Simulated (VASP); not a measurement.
# Al2GaP3 (P31m) in VASP: a series of runs, part 2 of 2

VASP 6.6.1. The steps go on from the part before.

### Step 4. Single point, PBE

This run uses another cell than the first one, of 20.89 Å³/atom.

INCAR reads:

```
PREC = Accurate
ENCUT = 520
EDIFF = 1E-6
ISMEAR = 0
SIGMA = 0.02
LREAL = F
LASPH = T
NELM = 60
ALGO = Normal
ISIF = 2
LWAVE = F
LCHARG = F
GGA = PE
NBANDS = 46
```

KPOINTS reads:

```
regular mesh
0
Gamma
  6 6 4
```

POSCAR reads:

```
Al2GaP3
1.0
    6.7305888684      0.0000000000      0.0000000000
   -3.3652944342      5.8288609424      0.0000000000
    0.0000000000      0.0000000000      6.3887223940
Al Ga P
4 2 6
Direct
    0.0000000000      0.0000000000      0.0003875951
    0.6667412681      0.6667412681      0.4996800710
    0.3332587319      0.0000000000      0.4996800710
    0.0000000000      0.3332587319      0.4996800710
    0.3333333333      0.6666666667      0.0009549937
    0.6666666667      0.3333333333      0.0009549937
    0.3333333333      0.6666666667      0.3758421946
    0.0000000000      0.0000000000      0.3744658774
    0.6666666667      0.3333333333      0.3758421946
    0.6670771435      0.6670771435      0.8741706660
    0.3329228565      0.0000000000      0.8741706660
    0.0000000000      0.3329228565      0.8741706660
```

Command:

```sh
cat potpaw_PBE.64/Al/POTCAR potpaw_PBE.64/Ga_d/POTCAR potpaw_PBE.64/P/POTCAR > POTCAR
mpirun -np 1 vasp_std > vasp.out
```

It took 3.9 min on 1 thread of AMD EPYC 7R13 (Zen 3), shared host; peak memory 0.44 GiB.

The run converged. Its results:

```yaml
Free_energy: -59.6707 eV
Pressure: -0.1 GPa
Largest_force: 0.006 eV/Å
Band_gap_on_the_k_mesh: 1.71 eV (least direct gap 1.84 eV)
```

Forces on the atoms (eV/Å):
```
Al   0.000  0.000  0.002
Al   0.000  0.000 -0.001
Al   0.000  0.000 -0.001
Al   0.000  0.000 -0.001
Ga   0.000  0.000  0.000
Ga   0.000  0.000  0.000
P    0.000  0.000  0.005
P    0.000  0.000 -0.001
P    0.000  0.000  0.005
P    0.003  0.004 -0.003
P   -0.005  0.000 -0.003
P    0.003 -0.004 -0.003
```

Levels at points of the mesh, in eV from the valence-band top:
| k point | band 31 | band 32 | band 33 | band 34 | band 35 | band 36 | band 37 | band 38 |
| --- | --- | --- | --- | --- | --- | --- | --- | --- |
| (0.00, 0.00, 0.00) | -1.02 | -0.15 | 0.00 | 0.00 | 1.84 | 2.28 | 2.28 | 2.76 |
| (0.50, 0.00, 0.00) | -1.04 | -0.97 | -0.96 | -0.92 | 1.78 | 3.21 | 3.37 | 3.60 |
| (0.00, 0.00, 0.50) | -0.65 | -0.65 | -0.47 | -0.47 | 2.30 | 2.48 | 2.99 | 3.04 |
| (0.50, 0.00, 0.50) | -1.76 | -1.75 | -1.70 | -1.70 | 1.85 | 2.29 | 2.96 | 3.09 |

### Step 5. Relaxation of cell and atoms, PBE

INCAR reads:

```
ALGO     = Normal         # electronic algorithm
EDIFF    = 1E-6           # SCF threshold, eV
EDIFFG   = -0.04          # ionic threshold
ENCUT    = 600            # plane-wave cutoff, eV
GGA      = PE             # functional
IBRION   = 2              # ionic algorithm
ISIF     = 3              # what is computed and relaxed
ISMEAR   = 0              # smearing method
LASPH    = T              # aspherical terms in the spheres
LCHARG   = F              # write CHGCAR
LREAL    = F              # projectors in reciprocal space
LWAVE    = F              # write WAVECAR
NELM     = 80             # most SCF steps
NSW      = 90             # ionic steps
PREC     = Accurate       # precision mode
SIGMA    = 0.1            # smearing width, eV
```

KPOINTS reads:

```
k-points
0
Gamma
  3 3 4
```

POSCAR reads:

```
Al2GaP3
1.0
    6.4456619300      0.0000000000      0.0000000000
   -3.2228309700      5.5821069800      0.0000000000
    0.0000000000      0.0000000000      6.1082388900
Al Ga P
4 2 6
Direct
    0.0000000000      0.0000000000      0.0000690000
    0.6666666700      0.6666666700      0.5000690000
    0.3333333300      0.0000000000      0.5000690000
    0.0000000000      0.3333333300      0.5000690000
    0.3333333300      0.6666666700      0.0000690000
    0.6666666700      0.3333333300      0.0000690000
    0.3333333300      0.6666666700      0.3749310100
    0.0000000000      0.0000000000      0.3749310100
    0.6666666700      0.3333333300      0.3749310100
    0.6666666700      0.6666666700      0.8749310100
    0.3333333300      0.0000000000      0.8749310100
    0.0000000000      0.3333333300      0.8749310100
```

Potentials or basis: VASP PAW PBE potentials, release 64 (Al, Ga_d, P).

Command:

```sh
cat potpaw_PBE.64/Al/POTCAR potpaw_PBE.64/Ga_d/POTCAR potpaw_PBE.64/P/POTCAR > POTCAR
mpirun -np 1 vasp_std > vasp.out
```

OUTCAR:

```text
EDIFF = 1E-6
   EDIFFG = -0.04
   ENCUT = 600
   GGA = PE
   IBRION = 2
   ISIF = 3
   ISMEAR = 0
   LASPH = T
   LREAL = F
   NELM = 80
   NSW = 90
   PREC = Accurate

 ion  position               nearest neighbor table
   1  0.000  0.000  0.000-  11 2.28  10 2.28  12 2.28   8 2.29
   2  0.667  0.667  0.500-   8 2.28   7 2.28   9 2.28  10 2.29
   3  0.333  0.000  0.500-   8 2.28   7 2.28   9 2.28  11 2.29
   4  0.000  0.333  0.500-   9 2.28   8 2.28   7 2.28  12 2.29
   5  0.333  0.667  0.000-  11 2.28  12 2.28  10 2.28   7 2.29
   6  0.667  0.333  0.000-  12 2.28  11 2.28  10 2.28   9 2.29
   7  0.333  0.667  0.375-   3 2.28   4 2.28   2 2.28   5 2.29
   8  0.000  0.000  0.375-   3 2.28   2 2.28   4 2.28   1 2.29
   9  0.667  0.333  0.375-   4 2.28   3 2.28   2 2.28   6 2.29
  10  0.667  0.667  0.875-   1 2.28   5 2.28   6 2.28   2 2.29
  11  0.333  0.000  0.875-   1 2.28   5 2.28   6 2.28   3 2.29
  12  0.000  0.333  0.875-   6 2.28   1 2.28   5 2.28   4 2.29

  LATTYP: Found a hexagonal cell.
 ALAT       =     6.4456619300
 C/A-ratio  =     0.9476511422

  Lattice vectors:

 A1 = (   6.4456619300,   0.0000000000,   0.0000000000)
 A2 = (  -3.2228309700,   5.5821069800,   0.0000000000)
 A3 = (   0.0000000000,   0.0000000000,   6.1082388900)

Analysis of symmetry for initial positions (statically):
[... 170 lines left out ...]
--------------------------------------- Ionic step        1  -------------------------------------------

 number of electron      67.9999997 magnetization

 Free energy of the ion-electron system (eV)
  ---------------------------------------------------
  ext. energy  EPLUGINS =         0.00000000
  ---------------------------------------------------
  free energy    TOTEN  =       -58.46745738 eV

  energy without entropy =      -58.46745738  energy(sigma->0) =      -58.46745738

------------------------ aborting loop because EDIFF is reached ----------------------------------------

  FORCE on cell =-STRESS in cart. coord.  units (eV):
  Direction    XX          YY          ZZ          XY          YZ          ZX
  --------------------------------------------------------------------------------------
  -------------------------------------------------------------------------------------
  Total       18.8371175     18.8371176     19.3630618     -0.0000000      0.0000000      0.0000000
  in kB      137.3230173    137.3230176    141.1571628     -0.0000001      0.0000000      0.0000000
  external PRESSURE =     138.6010659 kB  Pullay stress =       0.0000000 kB
[... 171 lines left out ...]
--------------------------------------- Ionic step        5  -------------------------------------------

 number of electron      68.0000031 magnetization

 Free energy of the ion-electron system (eV)
  ---------------------------------------------------
  ext. energy  EPLUGINS =         0.00000000
  ---------------------------------------------------
  free energy    TOTEN  =       -59.65151370 eV

  energy without entropy =      -59.65151370  energy(sigma->0) =      -59.65151370

 E-fermi :   4.9049     XC(G=0):  -9.3075

 val. band max:        4.4688764571   @ k =   0.0000   0.0000   0.0000
 cond. band min:       6.1778188714   @ k =   0.3333   0.3333   0.2500
 fundamental gap:      1.7089424143
 Fermi energy:         4.9049398653

 k-point     1 :       0.0000    0.0000    0.0000
  band No.  band energies     occupation
      1      -9.9046      2.00000
      2      -9.9046      2.00000
      3      -9.8925      2.00000
      4      -9.8593      2.00000
      5      -9.8486      2.00000
      6      -9.8486      2.00000
[... 468 lines left out ...]
  FREE ENERGIE OF THE ION-ELECTRON SYSTEM (eV)
  ---------------------------------------------------
  free  energy   TOTEN  =       -59.6515137022 eV

  energy  without entropy=      -59.6515137022  energy(sigma->0) =      -59.65151370

 reached required accuracy - stopping structural energy minimisation
```

CONTCAR:

```text
Al2GaP3
   1.00000000000000
     6.7238723342107445   -0.0000000002495302    0.0000000000000000
    -3.3619361725372832    5.8230442583404409   -0.0000000000000000
     0.0000000000000000    0.0000000000000000    6.3823846869066934
  Al              Ga              P
     4     2     6
Direct
     1.0000000000000000    0.0000000000000000    0.0004477263818759
     0.6665779654137782    0.6665779654137751    0.4998400535953241
     0.3334220345862210    0.9999999999999976    0.4998400535953241
     0.0000000000000007    0.3334220345862273    0.4998400535953241
     0.3333333300000021    0.6666666699999979    0.0006245705453965
     0.6666666699999979    0.3333333300000021    0.0006245705453965
     0.3333333300000021    0.6666666699999979    0.3754313266371915
     1.0000000000000000    0.0000000000000000    0.3747789051256827
     0.6666666699999979    0.3333333300000021    0.3754313266371915
     0.6668736761554046    0.6668736761554018    0.8743804911137660
     0.3331263238445948    0.9999999999999979    0.8743804911137660
     0.0000000000000006    0.3331263238446003    0.8743804911137660

  0.00000000E+00  0.00000000E+00  0.00000000E+00
  0.00000000E+00  0.00000000E+00  0.00000000E+00
  0.00000000E+00  0.00000000E+00  0.00000000E+00
  0.00000000E+00  0.00000000E+00  0.00000000E+00
  0.00000000E+00  0.00000000E+00  0.00000000E+00
  0.00000000E+00  0.00000000E+00  0.00000000E+00
  0.00000000E+00  0.00000000E+00  0.00000000E+00
  0.00000000E+00  0.00000000E+00  0.00000000E+00
  0.00000000E+00  0.00000000E+00  0.00000000E+00
  0.00000000E+00  0.00000000E+00  0.00000000E+00
  0.00000000E+00  0.00000000E+00  0.00000000E+00
  0.00000000E+00  0.00000000E+00  0.00000000E+00
```

Run time: 7.1 min. Hardware: 1 thread of AMD EPYC 7R13 (Zen 3), shared host; peak memory 0.42 GiB.

Results:

| Property | Result |
| --- | --- |
| Free energy | -59.6515 eV |
| Relaxed volume | 20.82 Å³/atom |
| Relaxed cell | a = 6.724 Å, b = 6.724 Å, c = 6.382 Å, α = 90.00°, β = 90.00°, γ = 120.00° |
| Space group after relaxing (to 0.1 Å) | P31m (No. 157) |
| Energy gained by relaxing | 98.7 meV/atom |
| Ionic steps | 5 |
| Pressure after relaxing | 0.2 GPa |
| Largest force after relaxing | 0.029 eV/Å |
| Band gap on the k mesh | 1.71 eV (least direct gap 1.85 eV) |

Forces on the atoms (eV/Å):
```
Al   0.000  0.000  0.014
Al   0.001  0.002 -0.010
Al  -0.003  0.000 -0.010
Al   0.001 -0.002 -0.010
Ga   0.000  0.000  0.019
Ga   0.000  0.000  0.019
P    0.000  0.000  0.026
P    0.000  0.000 -0.007
P    0.000  0.000  0.026
P    0.010  0.017 -0.022
P   -0.019  0.000 -0.022
P    0.010 -0.017 -0.022
```

The path:
```tsv
step	energy change (eV)	largest force (eV/Å)	pressure (GPa)	volume (Å³)
1	0.0000	0.0834	13.86	219.78
2	-0.7003	0.1109	-6.01	274.12
3	-1.1836	0.0679	-0.08	250.52
4	-1.1833	0.0670	0.16	249.88
5	-1.1841	0.0295	0.16	249.89
```

Final structure:
```
CELL_PARAMETERS angstrom
6.72387 0.00000 0.00000
-3.36194 5.82304 0.00000
0.00000 0.00000 6.38238
ATOMIC_POSITIONS crystal
Al 0.00000 0.00000 0.00045
Al 0.66658 0.66658 0.49984
Al 0.33342 0.00000 0.49984
Al 0.00000 0.33342 0.49984
Ga 0.33333 0.66667 0.00062
Ga 0.66667 0.33333 0.00062
P 0.33333 0.66667 0.37543
P 0.00000 0.00000 0.37478
P 0.66667 0.33333 0.37543
P 0.66687 0.66687 0.87438
P 0.33313 0.00000 0.87438
P 0.00000 0.33313 0.87438
```

A k mesh can miss the band edges.

### Step 6. The runs side by side

| task | cell | k mesh | cutoff (eV) | smearing | gap on the mesh (eV) | pressure (GPa) | largest force (eV/Å) |
| --- | --- | --- | --- | --- | --- | --- | --- |
| single point | a = 6.446, b = 6.446, c = 6.108 Å, angles 90.0, 90.0, 120.0°, 12 atoms, atomic positions A | 3 × 3 × 4 | 520 | gaussian 0.1 eV | 1.69 | 13.9 | 0.08 |
| single point | a = 6.725, b = 6.725, c = 6.391 Å, angles 90.0, 90.0, 120.0°, 12 atoms, atomic positions B | 3 × 3 × 4 | 520 | gaussian 0.1 eV | 1.70 | 0.0 | 0.01 |
| single point | a = 6.731, b = 6.731, c = 6.389 Å, angles 90.0, 90.0, 120.0°, 12 atoms, atomic positions C | 6 × 6 × 4 | 520 | gaussian 0.02 eV | 1.71 | -0.1 | 0.01 |
| relaxation of cell and atoms | relaxed from a = 6.446, b = 6.446, c = 6.108 Å, angles 90.0, 90.0, 120.0°, 12 atoms, atomic positions A | 3 × 3 × 4 | 600 | gaussian 0.1 eV | 1.71 | 0.2 | 0.03 |

Alike in all rows: level PBE; potentials or basis VASP PAW PBE potentials, release 64 (Al, Ga_d, P); no spin polarisation.

Caveats: the cell stands under pressure (at least some runs).

Total energies depend on the potentials used, so only differences within one code and one set of settings carry meaning.
